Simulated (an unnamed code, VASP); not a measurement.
## One calculation of SnSe2, two programs

INCAR

```
SYSTEM = SnSe2
PREC     = Accurate       ! precision mode
ENCUT    = 520            ! plane-wave cutoff, eV
EDIFF    = 1E-6           ! SCF threshold, eV
ISMEAR   = -1             ! smearing method
SIGMA    = 0.02           ! smearing width, eV
LREAL    = .FALSE.        ! projectors in reciprocal space
LASPH    = .TRUE.         ! aspherical terms in the spheres
NELM     = 100            ! most SCF steps
ALGO     = Normal         ! electronic algorithm
ISIF     = 2              ! what is computed and relaxed
LWAVE    = .FALSE.        ! write WAVECAR
LCHARG   = .TRUE.         ! write CHGCAR
GGA      = PE             ! functional
LELF     = .TRUE.         ! ELF
LVHAR    = .TRUE.       
NBANDS   = 20             ! bands
```

Contents of KPOINTS:

```
Automatic mesh
0
G
  12 12 4
  0 0 0
```

Contents of POSCAR:

```
SnSe2
1.0
    3.8251493304      0.0000000000      0.0000000000
   -1.9125746652      3.3126764934      0.0000000000
    0.0000000000      0.0000000000      6.2582144416
Sn Se
1 2
Direct
    0.0000000000      0.0000000000      0.0000000000
    0.3333333333      0.6666666667      0.2520220383
    0.6666666667      0.3333333333      0.7479779617
```

Input for the unnamed code:

```yaml
crystal:
  lattice:
    - [3.8251493304, 0.0, 0.0]
    - [-1.9125746652, 3.3126764934, 0.0]
    - [0.0, 0.0, 6.2582144416]
  atoms:
    - { symbol: Sn, position: [0.0, 0.0, 0.0] }
    - { symbol: Se, position: [0.3333333333, 0.6666666667, 0.2520220383] }
    - { symbol: Se, position: [0.6666666667, 0.3333333333, 0.7479779617] }
kpoints:
  mp_grid: { grid: [12, 12, 4] }
  band_path:
    path:
      - [0.0, 0.0, 0.0]
      - [0.5, 0.0, 0.0]
      - [0.3333333333, 0.3333333333, 0.0]
      - [0.0, 0.0, 0.5]
      - [0.5, 0.0, 0.5]
      - [0.3333333333, 0.3333333333, 0.5]
      - [0.0, 0.153646, -0.138021]
      - [0.0, 0.458333, 0.346354]
    npoints: 1
hamiltonian:
  xc: pbe
scf:
  occupations: { method: fermi_dirac, width: 0.02 }
  n_extra_bands: 4
output:
  forces: true
  stress: true
  eigenvalues: true
```

Change from the starting cell: uniaxial_z strain +0.5%.

Alike in both runs: task single point; functional PBE; k mesh 12 × 12 × 4; occupations fermi-dirac, width 0.02 eV; no spin polarisation.

```csv
,VASP,unnamed code
version,VASP 6.6.1,unnamed code
potentials or method,"VASP PAW PBE potentials, release 64 (Sn_d, Se)","plane waves, PAW"
plane-wave cutoff (eV),520,420
valence electrons in the cell,26,46
```

```tsv
	VASP	unnamed code	unnamed code less VASP
gap on the k mesh at the Fermi level (eV)	0.75	0.75	+0.003
pressure (GPa)	2.9	2.8	-0.07
traceless stress, the component that is largest in VASP (GPa)	0.07	0.06	-0.009
rms of the force components (eV/Å)	0.126	0.120	-0.0067
```

Atom by atom the forces differ by 0.007 eV/Å (rms over components). With one functional, cell and mesh, what is left measures potentials, basis and numerics. VASP's potentials hold 26 valence electrons a cell and the unnamed code's 46, so a difference there can come from the potentials and not from the codes.

Time and hardware:

- unnamed code: 5 s of wall time on 2 threads of an Arm Neoverse V1, started by `dft run input.yaml --threads 2 --pin off --max-ram 2211MiB --backend cpu --events-out ev --progress --plain --runs-dir out`.

Each time is that of a single run on a shared host, so it is rough. A time includes anything else that the run computed. The unnamed code was a development build.
